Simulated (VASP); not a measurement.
Crystal: Be3Te2S.

```
Be Te S
1.0
     4.56339    0.00000    0.00000
    -2.28170    3.95201    0.00000
     0.00000    0.00000    7.49569
Be Te S
3 2 1
Cartesian
  0.0000 2.6347 3.7478
  2.2817 1.3173 3.7478
  0.0000 0.0000 0.0000
  0.0000 0.0000 5.7091
  0.0000 0.0000 1.7866
  0.0000 0.0000 3.7478
```

The cell was generated, and may not be a known phase.

| Quantity | Value |
| --- | --- |
| Program | VASP 6.6.1 |
| Task | relaxation of cell and atoms |
| Functional | PBE |
| Potentials or basis | VASP PAW PBE potentials, release 64 (Be, Te, S) |
| Cutoff | 600 eV |
| k mesh | 3 × 3 × 2 |
| Occupations | gaussian, width 0.15 eV |
| Spin | no spin polarisation |

At the start: pressure 38.0 GPa; volume 22.53 Å³/atom.

Where does the relaxation end?

Over 17 steps the energy falls by 2574.9 meV/atom and the volume is 27.50 Å³/atom (+22.1 %); space group P6/mmm (No. 191, to 0.1 Å) before and after.

Step by step:
```csv
step,energy change (eV),largest force (eV/Å),pressure (GPa),volume (Å³)
1,0.0000,6.9827,38.00,135.18
2,-12.6747,2.1470,-7.20,231.39
3,-12.9800,0.0701,-2.59,183.10
4,-13.5329,1.4148,-6.33,207.39
5,-13.5797,1.1023,-5.68,200.78
6,-13.5740,1.0202,-5.48,199.18
7,-14.8150,0.6220,-3.58,171.98
8,-15.2898,0.3138,-0.39,153.35
9,-15.3167,0.1963,1.06,147.03
10,-15.3175,0.2143,0.89,148.00
11,-15.3487,0.4601,0.34,150.08
12,-15.3535,0.6011,0.05,151.35
13,-15.3780,0.4963,0.07,152.71
14,-15.4266,0.1590,0.21,156.74
15,-15.4105,0.6914,0.77,164.89
16,-15.4382,0.1970,0.45,160.10
17,-15.4491,0.0486,-0.14,165.01
```

Final structure:
```
CELL_PARAMETERS angstrom
3.84586 0.00000 0.00000
-1.92293 3.33061 0.00000
0.00000 0.00000 12.88251
ATOMIC_POSITIONS crystal
Be 0.33333 0.66667 0.50000
Be 0.66667 0.33333 0.50000
Be 0.00000 0.00000 0.00000
Te 0.00000 0.00000 0.82712
Te 0.00000 0.00000 0.17288
S 0.00000 0.00000 0.50000
```

Caveat: the k points lie up to 0.63 Å⁻¹ apart in the final cell; the volume moved by over 15 % at a fixed basis, so the end points are rough; this functional lacks dispersion, which binds layers or chains, so the pressure and a relaxed spacing across them are unreliable; the relaxation stopped at a loose force limit of 0.08 eV/Å, so its end isn't a converged minimum.

Time and hardware: the PBE cell relaxation behind this (6 atoms in its input) took 7.1 min of wall time on one MPI rank of Intel Xeon 8481C. The command was `mpirun -np 1 vasp_std > vasp.out`. The host was shared with other jobs.
